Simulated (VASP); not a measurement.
# Li3SeF in VASP: further runs, part 3 of 3

VASP 6.6.1. The steps go on from the part before.

## 5. Relaxation of cell and atoms, PBE

This run uses another cell than the first one, of 12.91 Å³/atom.

The input, INCAR:

```
SYSTEM = Li3SeF
  PREC = Accurate
  ENCUT = 600
  EDIFF = 1E-6
  ISMEAR = 0
  SIGMA = 0.02
  LREAL = .FALSE.
  LASPH = .TRUE.
  NELM = 60
  ALGO = Normal
  ISIF = 3
  LWAVE = .FALSE.
  LCHARG = .FALSE.
  GGA = PE
  IBRION = 2
  NSW = 100
  EDIFFG = -0.01
```

The input, KPOINTS:

```
Automatic mesh
0
G
  6 6 6
  0 0 0
```

The input, POSCAR:

```
Li3SeF
1.0
    4.0118173300      0.0000000000      0.0000000000
    0.0000000000      4.0118173300      0.0000000000
    0.0000000000      0.0000000000      4.0118173300
Li Se F
3 1 1
Direct
    0.5000000000      0.0000000000      0.0000000000
    0.0000000000      0.5000000000      0.0000000000
    0.0000000000      0.0000000000      0.5000000000
    0.5000000000      0.5000000000      0.5000000000
    0.0000000000      0.0000000000      0.0000000000
```

Potentials or basis: VASP PAW PBE potentials, release 64 (Li_sv, Se, F).

On the command line:

```bash
> cat potpaw_PBE.64/Li_sv/POTCAR potpaw_PBE.64/Se/POTCAR potpaw_PBE.64/F/POTCAR > POTCAR
> mpirun -np 1 vasp_std > vasp.out
```

OUTCAR:

```text
SYSTEM = Li3SeF
   PREC = Accurate
   ENCUT = 600
   EDIFF = 1E-6
   ISMEAR = 0
   LREAL = .FALSE.
   LASPH = .TRUE.
   NELM = 60
   ISIF = 3
   GGA = PE
   IBRION = 2
   NSW = 100
   EDIFFG = -0.01

 ion  position               nearest neighbor table
   1  0.500  0.000  0.000-   5 2.01   5 2.01
   2  0.000  0.500  0.000-   5 2.01   5 2.01
   3  0.000  0.000  0.500-   5 2.01   5 2.01
   4  0.500  0.500  0.500-
   5  0.000  0.000  0.000-   1 2.01   2 2.01   3 2.01   3 2.01   2 2.01   1 2.01

  LATTYP: Found a simple cubic cell.
 ALAT       =     4.0118173300

  Lattice vectors:

 A1 = (   4.0118173300,   0.0000000000,   0.0000000000)
 A2 = (   0.0000000000,   4.0118173300,   0.0000000000)
 A3 = (   0.0000000000,   0.0000000000,   4.0118173300)

Analysis of symmetry for initial positions (statically):
=====================================================================
 Subroutine PRICEL returns:
 Original cell was already a primitive cell.

 Routine SETGRP: Setting up the symmetry group for a
 simple cubic supercell.

 Subroutine GETGRP returns: Found 48 space group operations
 (whereof 48 operations were pure point group operations)
 out of a pool of 48 trial point group operations.

The static configuration has the point symmetry O_h .

Analysis of symmetry for dynamics (positions and initial velocities):
=====================================================================
 Subroutine PRICEL returns:
 Original cell was already a primitive cell.

 Routine SETGRP: Setting up the symmetry group for a
 simple cubic supercell.

 Subroutine GETGRP returns: Found 48 space group operations
 (whereof 48 operations were pure point group operations)
 out of a pool of 48 trial point group operations.

The dynamic configuration has the point symmetry O_h .

 Subroutine INISYM returns: Found 48 space group operations
 (whereof 48 operations are pure point group operations),
[... 109 lines left out ...]
   NUPDOWN=      -1.0000    fix difference up-down
   EMIN   =  10.00;   EMAX   =-10.00  energy-range for DOS
   EFERMI =   0.00;   METHOD = LEGACY
   ISMEAR =     0;   SIGMA  =   0.02  broadening in eV -4-tet -1-fermi 0-gaus
   EFERMI_NEDOS =   21; number of points for ismear=-14 and -15
   IALGO  =     38    algorithm
   IMIX   =      4    mixing-type and parameters
     AMIX     =   0.40;   BMIX     =  1.00
     AMIX_MAG =   1.60;   BMIX_MAG =  1.00
  volume/ion in A,a.u.               =      12.91        87.15
  Fermi-wavevector in a.u.,A,eV,Ry     =   1.143426  2.160761 17.788557  1.307422
  Thomas-Fermi vector in A             =   2.280121
   LORBIT       =      0    0 simple, 1 ext, 2 COOP (PROOUT), +10 PAW based schemes
   GGA     = PE    functional components
   LHFCALC =     F    Hartree Fock is set to
   AEXX    =    0.0000 exact exchange contribution
   IVDW    =     0    specifies the selected vdW correction
   LEPSILON=     F    determine dielectric tensor
   LRPA    =     F    only Hartree local field effects (RPA)
 conjugate gradient relaxation of ions
 non-spin polarized calculation
 Gauss-broadening in eV      SIGMA  =   0.02
  energy-cutoff  :      600.00
  volume of cell :       64.57
 maximum number of plane-waves:      2178
   NGX = 17   NGY = 17   NGZ = 17

--------------------------------------- Ionic step        1  -------------------------------------------

 number of electron      22.0000041 magnetization

 Free energy of the ion-electron system (eV)
  ---------------------------------------------------
  ext. energy  EPLUGINS =         0.00000000
  ---------------------------------------------------
  free energy    TOTEN  =       -20.49838048 eV

  energy without entropy =      -20.49838048  energy(sigma->0) =      -20.49838048

------------------------ aborting loop because EDIFF is reached ----------------------------------------

  FORCE on cell =-STRESS in cart. coord.  units (eV):
  Direction    XX          YY          ZZ          XY          YZ          ZX
  --------------------------------------------------------------------------------------
  -------------------------------------------------------------------------------------
  Total       -0.3201982     -0.3201982     -0.3201982      0.0000000      0.0000000      0.0000000
  in kB       -7.9452214     -7.9452214     -7.9452214      0.0000000      0.0000000      0.0000000
  external PRESSURE =      -7.9452214 kB  Pullay stress =       0.0000000 kB
[... 65 lines left out ...]
--------------------------------------- Ionic step        3  -------------------------------------------

 number of electron      22.0000033 magnetization

 Free energy of the ion-electron system (eV)
  ---------------------------------------------------
  ext. energy  EPLUGINS =         0.00000000
  ---------------------------------------------------
  free energy    TOTEN  =       -20.50122733 eV

  energy without entropy =      -20.50122733  energy(sigma->0) =      -20.50122733

 E-fermi :   2.8900     XC(G=0):  -9.2471

 val. band max:        2.6770742698   @ k =   0.5000   0.5000   0.0000
 cond. band min:       6.4855449742   @ k =   0.0000   0.0000   0.0000
 fundamental gap:      3.8084707044
 Fermi energy:         2.8899731254

 k-point     1 :       0.0000    0.0000    0.0000
  band No.  band energies     occupation
      1     -42.7979      2.00000
      2     -42.7445      2.00000
      3     -42.7445      2.00000
      4     -21.4642      2.00000
      5      -8.9610      2.00000
      6      -3.4939      2.00000
      7      -3.4939      2.00000
      8      -3.4939      2.00000
      9       2.0137      2.00000
     10       2.0137      2.00000
     11       2.0137      2.00000
     12       6.4855      0.00000
     13       8.2803      0.00000
     14       8.2803      0.00000
[... 373 lines left out ...]
  FREE ENERGIE OF THE ION-ELECTRON SYSTEM (eV)
  ---------------------------------------------------
  free  energy   TOTEN  =       -20.5012273312 eV

  energy  without entropy=      -20.5012273312  energy(sigma->0) =      -20.50122733

 reached required accuracy - stopping structural energy minimisation
```

OSZICAR:

```text
N       E                     dE             d eps       ncg     rms          rms(c)
DAV:   1     0.130780266532E+03    0.13078E+03   -0.11105E+04   600   0.163E+03
DAV:   2    -0.658948093178E+01   -0.13737E+03   -0.13493E+03   747   0.348E+02
DAV:   3    -0.209425700136E+02   -0.14353E+02   -0.14322E+02  1165   0.796E+01
DAV:   4    -0.212723016088E+02   -0.32973E+00   -0.32967E+00   754   0.162E+01
[... 22 lines left out ...]
DAV:   3    -0.205014498644E+02    0.53479E-03   -0.32938E-03   775   0.409E-01    0.140E-01
DAV:   4    -0.205012430751E+02    0.20679E-03   -0.42219E-04   678   0.148E-01    0.601E-02
DAV:   5    -0.205012300039E+02    0.13071E-04   -0.15011E-04   783   0.964E-02    0.172E-02
DAV:   6    -0.205012278946E+02    0.21092E-05   -0.11767E-05   826   0.305E-02    0.965E-03
DAV:   7    -0.205012273312E+02    0.56347E-06   -0.83382E-06   678   0.207E-02
   3 F= -.20501227E+02 E0= -.20501227E+02  d E =-.284685E-02
```

CONTCAR:

```text
Li3SeF
   1.00000000000000
     3.9861169953626163   -0.0000000000000000    0.0000000000000000
     0.0000000000000000    3.9861169953626163   -0.0000000000000000
    -0.0000000000000000    0.0000000000000000    3.9861169953626163
  Li              Se              F
     3     1     1
Direct
     0.5000000000000000    0.0000000000000000    0.0000000000000000
     0.0000000000000000    0.5000000000000000    0.0000000000000000
     0.0000000000000000    0.0000000000000000    0.5000000000000000
     0.5000000000000000    0.5000000000000000    0.5000000000000000
     0.0000000000000000    0.0000000000000000    0.0000000000000000

  0.00000000E+00  0.00000000E+00  0.00000000E+00
  0.00000000E+00  0.00000000E+00  0.00000000E+00
  0.00000000E+00  0.00000000E+00  0.00000000E+00
  0.00000000E+00  0.00000000E+00  0.00000000E+00
  0.00000000E+00  0.00000000E+00  0.00000000E+00
```

It took 40 s on 1 thread of Intel Xeon Platinum 8259CL at 2.50GHz (Skylake/Cascade Lake), shared host; peak memory 0.19 GiB.

Results:

```yaml
Free_energy: -20.5012 eV
Relaxed_volume: 12.67 Å³/atom
Relaxed_cell: a = 3.986 Å, b = 3.986 Å, c = 3.986 Å, α = 90.00°, β = 90.00°, γ = 90.00°
Space_group_after_relaxing_to_0.1_Å: Pm-3m (No. 221)
Energy_gained_by_relaxing: 0.6 meV/atom
Ionic_steps: 3
Pressure_after_relaxing: 0.1 GPa
Band_gap_on_the_k_mesh: 3.81 eV (least direct gap 4.08 eV)
```

Step by step:
| step | energy change (eV) | largest force (eV/Å) | pressure (GPa) | volume (Å³) |
| --- | --- | --- | --- | --- |
| 1 | 0.0000 | 0.0000 | -0.79 | 64.57 |
| 2 | -0.0022 | 0.0000 | -0.40 | 63.97 |
| 3 | -0.0028 | 0.0000 | 0.06 | 63.34 |

Final structure:
```
CELL_PARAMETERS angstrom
3.98612 0.00000 0.00000
0.00000 3.98612 0.00000
0.00000 0.00000 3.98612
ATOMIC_POSITIONS crystal
Li 0.50000 0.00000 0.00000
Li 0.00000 0.50000 0.00000
Li 0.00000 0.00000 0.50000
Se 0.50000 0.50000 0.50000
F 0.00000 0.00000 0.00000
```

Caveat: the cutoff is under 1.25 times the usual one of these potentials, so pressure, stress and relaxed cells hold a basis-set (Pulay) error. A k mesh can miss the band edges.

## 6. Single point, PBE

The input, INCAR:

```
PREC = Accurate
ENCUT = 520
EDIFF = 1E-6
ISMEAR = 0
SIGMA = 0.1
LREAL = F
LASPH = T
NELM = 80
ALGO = Normal
ISIF = 2
LWAVE = F
LCHARG = F
GGA = PE
NBANDS = 33
```

The input, KPOINTS:

```
regular mesh
0
Gamma
  4 4 2
```

The input, POSCAR:

```
Li3SeF
1.0
    0.0012942740      3.9987331950     -0.0026037603
    0.0012542521     -0.0025677208      4.0003932404
    7.9881294862      0.0025961484      0.0025446519
Li Se F
6 2 2
Direct
    0.9998368767      1.0000335636      0.2499938030
    1.0000520794      0.9995881613      0.7498794847
    0.5005251131     -0.0010040412      0.5002069029
    0.5000529526      1.0006383898      0.9998420758
    1.0009639675      0.4995474208      0.4998427764
    1.0003801762      0.5003466581      0.0000483499
    0.4995620220      0.5002023086      0.2500968317
    0.4994434336      0.5003855056      0.7500376519
   -0.0004085214     -0.0000804070      0.5000889131
   -0.0004080996      0.0003424404      0.9999632104
```

Potentials or basis: VASP PAW PBE potentials, release 64 (Li_sv, Se, F).

On the command line:

```bash
> cat potpaw_PBE.64/Li_sv/POTCAR potpaw_PBE.64/Se/POTCAR potpaw_PBE.64/F/POTCAR > POTCAR
> mpirun -np 1 vasp_std > vasp.out
```

OUTCAR:

```text
PREC = Accurate
   ENCUT = 520
   EDIFF = 1E-6
   ISMEAR = 0
   LREAL = F
   LASPH = T
   NELM = 80
   ISIF = 2
   GGA = PE

 ion  position               nearest neighbor table
   1  1.000  0.000  0.250-  10 2.00   9 2.00
   2  0.000  1.000  0.750-   9 2.00  10 2.00
   3  0.501  0.999  0.500-   9 2.00   9 2.00
   4  0.500  0.001  1.000-  10 2.00  10 2.00
   5  0.001  0.500  0.500-   9 2.00   9 2.00
   6  0.000  0.500  0.000-  10 2.00  10 2.00
   7  0.500  0.500  0.250-
   8  0.499  0.500  0.750-
[... 936 lines left out ...]
  Total       -0.0301260     -0.0977121     -0.1220861     -0.0195961      0.0383504     -0.0190245
  in kB       -0.3777304     -1.2251490     -1.5307589     -0.2457026      0.4808516     -0.2385356
  external PRESSURE =      -1.0445461 kB  Pullay stress =       0.0000000 kB

 VOLUME and BASIS-vectors are now :
 -----------------------------------------------------------------------------
  energy-cutoff  :      520.00
  volume of cell :      127.78
      direct lattice vectors                 reciprocal lattice vectors
     0.001294274  3.998733195 -0.002603760    -0.000081327  0.250079331  0.000160543
     0.001254252 -0.002567721  4.000393240    -0.000079684  0.000162796  0.249975554
     7.988129486  0.002596148  0.002544652     0.125185778 -0.000040545 -0.000039276

 POSITION                                       TOTAL-FORCE (eV/Angst)
 -----------------------------------------------------------------------------------
      1.99828      3.99873     -0.00183         0.000402      0.000421      0.000047
      5.99139     -0.00041      4.00065         0.003763     -0.000503      0.001988
      3.99762      2.00020      3.99635        -0.002075     -0.006852      0.003108
      7.98752      2.00217      0.00380         0.001146     -0.002767     -0.001085
      3.99344      0.00387      1.99966         0.001137     -0.003265      0.002003
      0.00101      0.00024      2.00158        -0.000866     -0.002108     -0.000626
      1.99908      1.99698      2.00034        -0.002147      0.001970     -0.001241
      5.99267      1.99780      2.00235        -0.000370      0.002995     -0.002894
      3.99732      3.99583      3.99874        -0.002317      0.006843     -0.000891
      7.98913      3.99970      0.00131         0.001327      0.003268     -0.000411
 -----------------------------------------------------------------------------------
    total drift:                               -0.000148      0.000419     -0.000160

  FREE ENERGIE OF THE ION-ELECTRON SYSTEM (eV)
  ---------------------------------------------------
  free  energy   TOTEN  =       -40.9512305787 eV

  energy  without entropy=      -40.9512305787  energy(sigma->0) =      -40.95123058
```

Run time: 83 s. Hardware: 1 thread of Intel Xeon Platinum 8259CL at 2.50GHz (Skylake/Cascade Lake), shared host; peak memory 0.25 GiB.

What came out:

```
Free energy            : -40.9512 eV
Largest force          : 0.008 eV/Å
Band gap on the k mesh : 3.74 eV
```

Forces in eV/Å, atoms in the order of the input:
```
Li   0.000  0.000  0.000
Li   0.004 -0.001  0.002
Li  -0.002 -0.007  0.003
Li   0.001 -0.003 -0.001
Li   0.001 -0.003  0.002
Li  -0.001 -0.002 -0.001
Se  -0.002  0.002 -0.001
Se   0.000  0.003 -0.003
F   -0.002  0.007 -0.001
F    0.001  0.003  0.000
```

Levels at points of the mesh, in eV from the valence-band top:
```tsv
k point	band 18	band 19	band 20	band 21	band 22	band 23	band 24	band 25	band 26	band 27
(0.00, 0.00, 0.00)	-0.67	-0.67	-0.66	-0.53	-0.52	3.74	4.89	5.10	5.58	5.59
(0.50, 0.00, 0.00)	-2.19	-2.19	-0.53	-0.51	-0.01	4.04	4.05	4.89	5.11	6.37
(0.00, 0.50, 0.00)	-2.19	-2.19	-0.53	-0.51	-0.01	4.04	4.05	4.89	5.11	6.37
(0.50, 0.50, 0.00)	-2.71	-2.71	-2.19	-2.19	0.00	4.03	4.07	6.15	6.15	6.16
(0.00, 0.00, 0.50)	-1.92	-0.60	-0.60	-0.60	-0.60	4.40	4.40	5.32	5.32	7.68
(0.50, 0.00, 0.50)	-2.55	-1.54	-1.54	-0.29	-0.29	4.46	4.46	5.00	5.01	6.48
(0.00, 0.50, 0.50)	-2.55	-1.54	-1.54	-0.29	-0.29	4.46	4.46	5.00	5.01	6.49
(0.50, 0.50, 0.50)	-2.44	-2.44	-2.44	-1.66	-1.66	4.63	4.64	6.22	6.22	6.23
```

Caveat: the cutoff is under 1.25 times the usual one of these potentials, so pressure, stress and relaxed cells hold a basis-set (Pulay) error. A k mesh can miss the band edges.

## 7. Overview

| task | level | cell | k mesh | cutoff (eV) | smearing | gap on the mesh (eV) |
| --- | --- | --- | --- | --- | --- | --- |
| single point | PBE | a = 3.997 Å, 5 atoms, atomic positions A | 6 × 6 × 6 | 520 | gaussian 0.02 eV | 3.76 |
| single point | r2SCAN | a = 3.997 Å, 5 atoms, atomic positions A | 6 × 6 × 6 | 520 | gaussian 0.02 eV | 4.74 |
| single point | PBE | a = 3.997, b = 3.997, c = 7.993 Å, 10 atoms, atomic positions B | 4 × 4 × 2 | 520 | gaussian 0.1 eV | 3.75 |
| relaxation of cell and atoms | PBE | relaxed from a = 4.012 Å, 5 atoms, atomic positions A | 6 × 6 × 6 | 600 | gaussian 0.02 eV | 3.81 |
| single point | PBE | a = 3.999, b = 4.000, c = 7.988 Å, angles 90.0, 90.0, 90.1°, 10 atoms, atomic positions C | 4 × 4 × 2 | 520 | gaussian 0.1 eV | 3.74 |

Alike in all rows: potentials or basis VASP PAW PBE potentials, release 64 (Li_sv, Se, F); no spin polarisation.

Caveats: the cutoff is under 1.25 times the usual one of these potentials, so pressure, stress and relaxed cells hold a basis-set (Pulay) error; the PAW data sets were made with another functional, which shifts forces and pressure a little (at least some runs).

Total energies depend on the potentials used, so only differences within one code and one set of settings carry meaning.
